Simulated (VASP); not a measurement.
Wanted: the native input for a VASP 6.6.1 run.

| Property | Result |
| --- | --- |
| Task | single point |
| Functional | PBEsol |
| Potentials or basis | VASP PAW PBE potentials, release 64 (Be) |
| Cutoff | 600 eV |
| k mesh | 21 × 21 × 21 |
| Occupations | fermi-dirac, width 0.05 eV |
| Spin | no spin polarisation |
| Dipole correction | no |
| Further INCAR settings | ALGO = Normal; EDIFF = 1e-06; NBANDS = 7 |

The structure of Be lies in POSCAR:

```
Be
1.0
    2.1553646819      0.0000000000      0.0000000000
    0.0000000000      2.1553646819      0.0000000000
    0.0000000000      0.0000000000      2.1553646819
Be
1
Direct
    0.0000000000      0.0000000000      0.0000000000
```

This isn't the form of Be at room conditions, which is hcp.

One way to write it, as run:

INCAR

```
SYSTEM = Be
  PREC = Accurate
  ENCUT = 600
  EDIFF = 1E-6
  ISMEAR = -1
  SIGMA = 0.05
  LREAL = .FALSE.
  LASPH = .TRUE.
  NELM = 120
  ALGO = Normal
  ISIF = 2
  LWAVE = .FALSE.
  LCHARG = .FALSE.
  GGA = PS
  NBANDS = 7
  GGA_COMPAT = .FALSE.
```

KPOINTS

```
Automatic mesh
0
G
  21 21 21
  0 0 0
```

Potentials or basis: VASP PAW PBE potentials, release 64 (Be).

Launch:

```bash
$ cat potpaw_PBE.64/Be/POTCAR > POTCAR
$ mpirun -np 1 vasp_std > vasp.out
```

It gave:

- Pressure: 1.4 GPa
- Band gap on the k mesh: zero (bands 1 and 2 overlap by 6.80 eV)

Caveat: the PAW data sets were made with another functional, which shifts forces and pressure a little.

Run time: 7.9 s on 1 thread of Intel Xeon 8481C, on a shared host, peak memory 0.13 GiB.
